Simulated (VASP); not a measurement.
Wanted: the native input for a VASP 6.6.1 run.

```yaml
Task: single point
Functional: PBEsol
Potentials_or_basis: VASP PAW PBE potentials, release 64 (Y_sv, N)
Cutoff: 600 eV
k_mesh: 9 × 9 × 9
Occupations: fermi-dirac, width 0.05 eV
Spin: no spin polarisation
Dipole_correction: no
Further_INCAR_settings: ALGO = Normal; EDIFF = 1e-06; NBANDS = 15
```

The structure of YN lies in POSCAR:

```
YN
1.0
    0.0000000000      2.4863258675      2.4863258675
    2.4863258675      0.0000000000      2.4863258675
    2.4863258675      2.4863258675      0.0000000000
Y N
1 1
Direct
    0.0000000000      0.0000000000      0.0000000000
    0.5000000000      0.5000000000      0.5000000000
```

This cell differs from its parent crystal: volume scaled by 1.06.

One way to write it, as run:

INCAR

```
PREC = Accurate
ENCUT = 600
EDIFF = 1E-6
ISMEAR = -1
SIGMA = 0.05
LREAL = False
LASPH = True
NELM = 120
ALGO = Normal
ISIF = 2
LWAVE = False
LCHARG = False
GGA = PS
NBANDS = 15
GGA_COMPAT = False
```

KPOINTS

```
Automatic mesh
0
Gamma
  9 9 9
```

Potentials or basis: VASP PAW PBE potentials, release 64 (Y_sv, N).

The run is started by

```sh
$ cat potpaw_PBE.64/Y_sv/POTCAR potpaw_PBE.64/N/POTCAR > POTCAR
$ mpirun -np 1 vasp_std > vasp.out
```

It gave:

```
Pressure               : -10.6 GPa
Band gap on the k mesh : 0.25 eV, indirect (least direct gap 0.70 eV)
```

Caveat: the PAW data sets were made with another functional, which shifts forces and pressure a little.

It took 19 s on 1 thread of Intel(R) Xeon(R) Platinum 8259CL CPU @ 2.50GHz (Skylake/Cascade Lake), with other jobs on the host, peak memory 0.18 GiB.
